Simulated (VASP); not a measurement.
# Si16O (a cell with a defect) in VASP: relaxation of the atoms with PBE

Aim: the relaxation of the atoms of Si16O (a cell with a defect) with PBE.

Program: VASP 6.6.1. These are calculated values, not measurements. Logs are shortened: lines on timing, memory, paths and dates and some standing lists are left out, and cuts for length are marked.

## (1) The cell of the first run

The cell holds a defect, 17 atoms: a = 7.679 Å, b = 7.679 Å, c = 7.679 Å, α = 60.00°, β = 60.00°, γ = 60.00°.

## (2) Relaxation of the atoms, PBE, collinear spin, ferromagnetic start

File INCAR:

```
SYSTEM = Si16O
PREC = Accurate ; ENCUT = 520
EDIFF = 1E-7 ; ISMEAR = 0
SIGMA = 0.02 ; LREAL = Auto
LASPH = .True. ; NELM = 150
ALGO = Normal ; ISIF = 2
LWAVE = .False. ; LCHARG = .False.
ISPIN = 2 ; MAGMOM = 0 0 0 0 0 0 0 0 0 0 0 0 0 0 0 0 1
LORBIT = 11 ; GGA = PE
IBRION = 2 ; NSW = 80
EDIFFG = -0.03 ; KPAR = 2
```

File KPOINTS:

```
regular mesh
0
Gamma
  2 2 2
  0 0 0
```

File POSCAR:

```
Si16O
1.0
    0.0000000000      5.4300000000      5.4300000000
    5.4300000000      0.0000000000      5.4300000000
    5.4300000000      5.4300000000      0.0000000000
Si O
16 1
Direct
    0.0000000000      0.0000000000      0.0000000000
    0.1250000000      0.1250000000      0.1250000000
    0.0000000000      0.0000000000      0.5000000000
    0.1250000000      0.1250000000      0.6250000000
    0.0000000000      0.5000000000      0.0000000000
    0.1250000000      0.6250000000      0.1250000000
    0.0000000000      0.5000000000      0.5000000000
    0.1250000000      0.6250000000      0.6250000000
    0.5000000000      0.0000000000      0.0000000000
    0.6250000000      0.1250000000      0.1250000000
    0.5000000000      0.0000000000      0.5000000000
    0.6250000000      0.1250000000      0.6250000000
    0.5000000000      0.5000000000      0.0000000000
    0.6250000000      0.6250000000      0.1250000000
    0.5000000000      0.5000000000      0.5000000000
    0.6250000000      0.6250000000      0.6250000000
    0.5556706900      0.3184021100      0.3056045000
```

Potentials or basis: VASP PAW PBE potentials, release 64 (Si, O).

Command:

```console
$ cat potpaw_PBE.64/Si/POTCAR potpaw_PBE.64/O/POTCAR > POTCAR
$ mpirun -np 4 vasp_std > vasp.out
```

OUTCAR:

```text
SYSTEM = Si16O
   PREC = Accurate
   ENCUT = 520
   EDIFF = 1E-7
   ISMEAR = 0
   LREAL = Auto
   LASPH = .True.
   NELM = 150
   ISIF = 2
   ISPIN = 2
   LORBIT = 11
   GGA = PE
   IBRION = 2
   NSW = 80
   EDIFFG = -0.03

 ion  position               nearest neighbor table
   1  0.000  0.000  0.000-   2 2.35   4 2.35   6 2.35  10 2.35
   2  0.125  0.125  0.125-   1 2.35   3 2.35   5 2.35   9 2.35
   3  0.000  0.000  0.500-   2 2.35   4 2.35   8 2.35  12 2.35
   4  0.125  0.125  0.625-   1 2.35   3 2.35   7 2.35  11 2.35
   5  0.000  0.500  0.000-   2 2.35   6 2.35   8 2.35  14 2.35
   6  0.125  0.625  0.125-   1 2.35   5 2.35   7 2.35  13 2.35
   7  0.000  0.500  0.500-   4 2.35   6 2.35   8 2.35  16 2.35
   8  0.125  0.625  0.625-   3 2.35   5 2.35   7 2.35  15 2.35
   9  0.500  0.000  0.000-   2 2.35  10 2.35  12 2.35  14 2.35
  10  0.625  0.125  0.125-  17 2.22   9 2.35  11 2.35  13 2.35   1 2.35
  11  0.500  0.000  0.500-  17 2.27  10 2.35  12 2.35  16 2.35   4 2.35
  12  0.625  0.125  0.625-  17 2.32   9 2.35  11 2.35  15 2.35   3 2.35
  13  0.500  0.500  0.000-  17 2.18  10 2.35  14 2.35  16 2.35   6 2.35
  14  0.625  0.625  0.125-  17 2.24   9 2.35  13 2.35  15 2.35   5 2.35
  15  0.500  0.500  0.500-  17 2.28  12 2.35  14 2.35  16 2.35   8 2.35
  16  0.625  0.625  0.625-   7 2.35  11 2.35  13 2.35  15 2.35
  17  0.556  0.318  0.306-  13 2.18  10 2.22  14 2.24  11 2.27  15 2.28  12 2.32

  LATTYP: Found a face centered cubic cell.
 ALAT       =    10.8600000000

  Lattice vectors:

 A1 = (   0.0000000000,   5.4300000000,   5.4300000000)
 A2 = (   5.4300000000,   0.0000000000,   5.4300000000)
 A3 = (   5.4300000000,   5.4300000000,   0.0000000000)

Analysis of symmetry for initial positions (statically):
=====================================================================
 Subroutine PRICEL returns:
 Original cell was already a primitive cell.

 Routine SETGRP: Setting up the symmetry group for a
 face centered cubic supercell.

 Subroutine GETGRP returns: Found  1 space group operations
 (whereof  1 operations were pure point group operations)
 out of a pool of 48 trial point group operations.

The static configuration has the point symmetry C_1 .

Analysis of symmetry for dynamics (positions and initial velocities):
=====================================================================
 Subroutine PRICEL returns:
 Original cell was already a primitive cell.

 Routine SETGRP: Setting up the symmetry group for a
 face centered cubic supercell.

 Subroutine GETGRP returns: Found  1 space group operations
 (whereof  1 operations were pure point group operations)
 out of a pool of 48 trial point group operations.

The dynamic configuration has the point symmetry C_1 .

Analysis of structural, dynamic, and magnetic symmetry:
=====================================================================
 Subroutine PRICEL returns:
 Original cell was already a primitive cell.

 Routine SETGRP: Setting up the symmetry group for a
 face centered cubic supercell.

 Subroutine GETGRP returns: Found  1 space group operations
 (whereof  1 operations were pure point group operations)
 out of a pool of 48 trial point group operations.

The overall configuration has the point symmetry C_1 .

 Subroutine INISYM returns: Found  1 space group operations
 (whereof  1 operations are pure point group operations),
 and found     1 'primitive' translations

----------------------------------------------------------------------------------------

                                     Primitive cell

  volume of cell :     320.2060

  direct lattice vectors                    reciprocal lattice vectors
     0.000000000  5.430000000  5.430000000    -0.092081031  0.092081031  0.092081031
     5.430000000  0.000000000  5.430000000     0.092081031 -0.092081031  0.092081031
     5.430000000  5.430000000  0.000000000     0.092081031  0.092081031 -0.092081031

  length of vectors
     7.679179644  7.679179644  7.679179644     0.159489025  0.159489025  0.159489025

  position of ions in fractional coordinates (direct lattice)
     0.000000000  0.000000000  0.000000000
[... 70 lines left out ...]
  0.500000  0.500000  0.000000      1.000000
  0.000000  0.500000  0.500000      1.000000
  0.500000  0.000000  0.500000      1.000000
   k-points           NKPTS =      8   k-points in BZ     NKDIM =      8   number of bands    NBANDS=     46
   number of dos      NEDOS =    301   number of ions     NIONS =     17
   total plane-waves  NPLWV = 216000
   dimension x,y,z NGX =    60 NGY =   60 NGZ =   60
   dimension x,y,z NGXF=   120 NGYF=  120 NGZF=  120
   ions per type =              16   1
   NGX,Y,Z   is equivalent  to a cutoff of  12.99, 12.99, 12.99 a.u.
   NGXF,Y,Z  is equivalent  to a cutoff of  25.98, 25.98, 25.98 a.u.
 SYSTEM =  Si16O
   PREC   = accura    normal or accurate (medium, high low for compatibility)
   ISTART =      0    job   : 0-new  1-cont  2-samecut
   ICHARG =      2    charge: 1-file 2-atom 10-const
   ISPIN  =      2    spin polarized calculation?
   LNONCOLLINEAR =      F non collinear calculations
   LSORBIT =      F    spin-orbit coupling
   LASPH  =      T    aspherical Exc in radial PAW
   ENCUT  =  520.0 eV  38.22 Ry    6.18 a.u.  14.28 14.28 14.28*2*pi/ulx,y,z
   NELM   =    150;   NELMIN=  2; NELMDL= -5     # of ELM steps
   EDIFF  = 0.1E-06   stopping-criterion for ELM
   LREAL  =      T    real-space projection
   EDIFFG = -.3E-01   stopping-criterion for IOM
   NSW    =     80    number of steps for IOM
   IBRION =      2    ionic relax: 0-MD 1-quasi-New 2-CG
   NFREE  =      1    steps in history (QN), initial steepest desc. (CG)
   ISIF   =      2    stress and relaxation
   ISYM   =      2    0-nonsym 1-usesym 2-fastsym
   POTIM  = 0.5000    time-step for ionic-motion
   TEBEG  =    0.0;   TEEND  =   0.0 temperature during run
   PSTRESS=    0.0 pullay stress
   NELECT =      70.0000    total number of electrons
   NUPDOWN=      -1.0000    fix difference up-down
   EMIN   =  10.00;   EMAX   =-10.00  energy-range for DOS
   EFERMI =   0.00;   METHOD = LEGACY
   ISMEAR =     0;   SIGMA  =   0.02  broadening in eV -4-tet -1-fermi 0-gaus
   EFERMI_NEDOS =   21; number of points for ismear=-14 and -15
   IALGO  =     38    algorithm
   IMIX   =      4    mixing-type and parameters
     AMIX     =   0.40;   BMIX     =  1.00
     AMIX_MAG =   1.60;   BMIX_MAG =  1.00
  volume/ion in A,a.u.               =      18.84       127.11
  Fermi-wavevector in a.u.,A,eV,Ry     =   0.986199  1.863645 13.232857  0.972588
  Thomas-Fermi vector in A             =   2.117562
   LORBIT       =     11    0 simple, 1 ext, 2 COOP (PROOUT), +10 PAW based schemes
   GGA     = PE    functional components
   LHFCALC =     F    Hartree Fock is set to
   AEXX    =    0.0000 exact exchange contribution
   IVDW    =     0    specifies the selected vdW correction
   LEPSILON=     F    determine dielectric tensor
   LRPA    =     F    only Hartree local field effects (RPA)
 conjugate gradient relaxation of ions
 spin polarized calculation
 Gauss-broadening in eV      SIGMA  =   0.02
  energy-cutoff  :      520.00
  volume of cell :      320.21
 maximum number of plane-waves:      8646
 NGX is ok and might be reduce to    60

--------------------------------------- Ionic step        1  -------------------------------------------

 number of electron      70.0000005 magnetization       0.0001762

 number of electron      70.0000005 magnetization      -0.0000178

 Free energy of the ion-electron system (eV)
  ---------------------------------------------------
  ext. energy  EPLUGINS =         0.00000000
  ---------------------------------------------------
  free energy    TOTEN  =       -90.29906582 eV

  energy without entropy =      -90.29834485  energy(sigma->0) =      -90.29870533

------------------------ aborting loop because EDIFF is reached ----------------------------------------

  FORCE on cell =-STRESS in cart. coord.  units (eV):
  Direction    XX          YY          ZZ          XY          YZ          ZX
  --------------------------------------------------------------------------------------
  -------------------------------------------------------------------------------------
  Total        5.9556721      5.9659836      6.0009586      0.6892069     -0.6961616      0.7055450
  in kB       29.7996989     29.8512933     30.0262936      3.4485041     -3.4833024      3.5302529
  external PRESSURE =      29.8924286 kB  Pullay stress =       0.0000000 kB
[... 138 lines left out ...]
  FREE ENERGIE OF THE ION-ELECTRON SYSTEM (eV)
  ---------------------------------------------------
  free  energy   TOTEN  =       -90.3478252270 eV

  energy  without entropy=      -90.3478252270  energy(sigma->0) =      -90.34782523

[... ionic steps 4 to 48 ...]

--------------------------------------- Ionic step       49  -------------------------------------------

 number of electron      70.0000001 magnetization      -0.0000000

 number of electron      70.0000001 magnetization       0.0000000
[... 103 lines left out ...]
 number of electron      70.0000002 magnetization      -0.0000000

 number of electron      70.0000002 magnetization       0.0000000

 Free energy of the ion-electron system (eV)
  ---------------------------------------------------
  ext. energy  EPLUGINS =         0.00000000
  ---------------------------------------------------
  free energy    TOTEN  =       -92.69018259 eV

  energy without entropy =      -92.69018259  energy(sigma->0) =      -92.69018259

 E-fermi :   5.9719     XC(G=0):  -9.5315

 val. band max:        5.8792740757   @ k =   0.0000   0.0000   0.0000
 cond. band min:       6.3677411715   @ k =   0.0000   0.0000   0.0000
 fundamental gap:      0.4884670957
 Fermi energy:         5.9718804531

 spin component 1

 k-point     1 :       0.0000    0.0000    0.0000
  band No.  band energies     occupation
      1     -14.4130      1.00000
      2      -5.8132      1.00000
      3      -4.3798      1.00000
      4      -3.6913      1.00000
      5      -3.6675      1.00000
      6      -3.3264      1.00000
[... 381 lines left out ...]
     45      10.0416      0.00000
     46      10.1507      0.00000
 Fermi energy:         5.9718804531

 spin component 2

 k-point     1 :       0.0000    0.0000    0.0000
  band No.  band energies     occupation
      1     -14.4130      1.00000
      2      -5.8132      1.00000
      3      -4.3798      1.00000
      4      -3.6913      1.00000
      5      -3.6675      1.00000
      6      -3.3264      1.00000
[... 425 lines left out ...]
  FREE ENERGIE OF THE ION-ELECTRON SYSTEM (eV)
  ---------------------------------------------------
  free  energy   TOTEN  =       -92.6901825907 eV

  energy  without entropy=      -92.6901825907  energy(sigma->0) =      -92.69018259

 reached required accuracy - stopping structural energy minimisation

 total charge

# of ion       s       p       d       tot
------------------------------------------
    1        0.745   0.975   0.000   1.720
    2        0.742   0.944   0.000   1.686
    3        0.738   0.961   0.000   1.699
    4        0.738   0.957   0.000   1.696
    5        0.740   0.949   0.000   1.690
    6        0.744   0.979   0.000   1.723
[... 9 lines left out ...]
   16        0.744   0.975   0.000   1.719
   17        1.576   3.598   0.000   5.173
--------------------------------------------------
tot         13.460  18.896   0.000  32.356

 magnetization (x)

# of ion       s       p       d       tot
------------------------------------------
    1        0.000   0.000   0.000   0.000
    2        0.000   0.000   0.000   0.000
    3       -0.000  -0.000   0.000  -0.000
    4        0.000   0.000   0.000   0.000
    5       -0.000  -0.000   0.000  -0.000
    6        0.000   0.000   0.000   0.000
[... 9 lines left out ...]
   16        0.000   0.000   0.000   0.000
   17        0.000   0.000   0.000   0.000
--------------------------------------------------
tot         -0.000   0.000   0.000  -0.000
```

Wall time 58 min (4 MPI ranks of Intel Xeon Platinum 8488C (Sapphire Rapids), shared host); peak memory 0.46 GiB.

What came out:

- Free energy: -92.6902 eV
- Energy gained by relaxing: 140.7 meV/atom
- Ionic steps: 51
- Pressure after relaxing: 4.4 GPa
- Largest force after relaxing: 0.025 eV/Å
- Band gap on the k mesh: 0.49 eV
- Net moment: 0.00 μB per cell
- Valence electrons inside the program's atomic spheres: Si 1.72, 1.69, 1.70, 1.71, 1.68 (each value once); O 5.17

Forces in eV/Å, atoms in the order of the input:
```
Si   0.003 -0.018  0.009
Si   0.001  0.003 -0.012
Si  -0.003  0.001 -0.003
Si   0.007 -0.007  0.012
Si   0.002  0.006  0.008
Si  -0.002 -0.020  0.002
Si  -0.001  0.004  0.015
Si  -0.005  0.001 -0.001
Si  -0.006  0.002 -0.003
Si   0.019 -0.005 -0.003
Si  -0.002  0.002 -0.007
Si  -0.008  0.004  0.000
Si   0.005  0.002  0.006
Si  -0.001 -0.004 -0.001
Si  -0.001  0.008  0.006
Si  -0.003  0.007 -0.008
O   -0.006  0.014 -0.019
```

Stress tensor (GPa, compression positive):
```
 4.34 -1.51  0.93
-1.51  4.21 -1.34
 0.93 -1.34  4.53
```

Step by step:
```tsv
step	energy change (eV)	largest force (eV/Å)	pressure (GPa)
1	0.0000	0.5229	2.99
3	-0.0488	0.8311	3.03
5	-0.1967	1.3106	3.16
7	-0.3441	1.5053	3.78
9	-0.3376	4.1932	4.63
11	-0.4457	2.5563	4.12
13	-0.8875	2.7053	4.41
15	-1.2116	3.1077	5.07
17	-1.4923	2.7724	5.08
19	-1.9779	1.4043	5.46
21	-2.1098	0.5811	5.57
23	-2.1825	0.4704	5.47
25	-2.2426	0.7262	5.38
27	-2.3115	0.4683	5.12
29	-2.3439	0.2875	4.76
31	-2.3599	0.2446	4.58
33	-2.3737	0.1344	4.50
35	-2.3813	0.0990	4.41
37	-2.3847	0.1374	4.34
39	-2.3872	0.0893	4.34
41	-2.3887	0.0571	4.36
43	-2.3894	0.0891	4.36
45	-2.3900	0.0560	4.36
47	-2.3906	0.0403	4.37
49	-2.3910	0.0425	4.36
51	-2.3911	0.0246	4.36
```

Final structure:
```cif
data_structure
_symmetry_space_group_name_H-M 'P 1'
_symmetry_Int_Tables_number 1
_cell_length_a 7.6792
_cell_length_b 7.6792
_cell_length_c 7.6792
_cell_angle_alpha 60.000
_cell_angle_beta 60.000
_cell_angle_gamma 60.000
_cell_volume 320.21
loop_
_atom_site_label
_atom_site_type_symbol
_atom_site_fract_x
_atom_site_fract_y
_atom_site_fract_z
_atom_site_occupancy
Si1 Si 0.00957 0.98158 0.00636 1
Si2 Si 0.10592 0.13871 0.12872 1
Si3 Si 0.99253 0.00131 0.50317 1
Si4 Si 0.13089 0.10728 0.63266 1
Si5 Si 0.98403 0.51433 0.00219 1
Si6 Si 0.12772 0.61220 0.13362 1
Si7 Si 0.01028 0.48269 0.50943 1
Si8 Si 0.12179 0.62681 0.62789 1
Si9 Si 0.47873 0.05678 0.99380 1
Si10 Si 0.64256 0.07634 0.16495 1
Si11 Si 0.50425 0.95580 0.53497 1
Si12 Si 0.61769 0.13062 0.62218 1
Si13 Si 0.49081 0.54661 0.00820 1
Si14 Si 0.61078 0.68456 0.12180 1
Si15 Si 0.49653 0.50636 0.49626 1
Si16 Si 0.63579 0.58535 0.64965 1
O1 O 0.59581 0.31107 0.16977 1
```

Levels at points of the mesh, in eV from the valence-band top:
Spin up:
```
           k point  band 33  band 34  band 35  band 36  band 37  band 38
(0.00, 0.00, 0.00)    -0.32    -0.06     0.00     0.49     0.79     0.82
(0.50, 0.00, 0.00)    -0.76    -0.62    -0.56     1.23     1.47     1.61
(0.00, 0.50, 0.00)    -0.69    -0.63    -0.06     1.15     1.46     1.52
(0.00, 0.00, 0.50)    -0.78    -0.59    -0.57     1.32     1.43     1.60
(0.50, 0.50, 0.50)    -0.81    -0.64    -0.51     1.30     1.44     1.59
(0.50, 0.50, 0.00)    -1.32    -1.04    -0.91     1.42     1.48     2.32
(0.00, 0.50, 0.50)    -1.27    -1.15    -0.68     1.34     1.47     2.33
(0.50, 0.00, 0.50)    -1.29    -1.18    -0.30     1.21     1.47     2.33
```
Spin down:
```
           k point  band 31  band 32  band 33  band 34  band 35  band 36  band 37  band 38  band 39  band 40
(0.00, 0.00, 0.00)    -0.96    -0.93    -0.32    -0.06     0.00     0.49     0.79     0.82     0.99     1.19
(0.50, 0.00, 0.00)    -1.45    -1.22    -0.76    -0.62    -0.56     1.23     1.47     1.61     1.68     1.73
(0.00, 0.50, 0.00)    -1.38    -0.74    -0.69    -0.63    -0.06     1.15     1.46     1.52     1.59     1.72
(0.00, 0.00, 0.50)    -1.41    -1.23    -0.78    -0.59    -0.57     1.32     1.43     1.60     1.71     1.75
(0.50, 0.50, 0.50)    -1.48    -1.20    -0.81    -0.64    -0.51     1.30     1.44     1.59     1.71     1.85
(0.50, 0.50, 0.00)    -1.44    -1.37    -1.32    -1.04    -0.91     1.42     1.48     2.32     2.41     2.55
(0.00, 0.50, 0.50)    -1.46    -1.43    -1.27    -1.15    -0.68     1.34     1.47     2.33     2.44     2.52
(0.50, 0.00, 0.50)    -1.48    -1.43    -1.29    -1.18    -0.30     1.21     1.47     2.33     2.37     2.50
```

Caveat: the k points lie up to 0.50 Å⁻¹ apart.
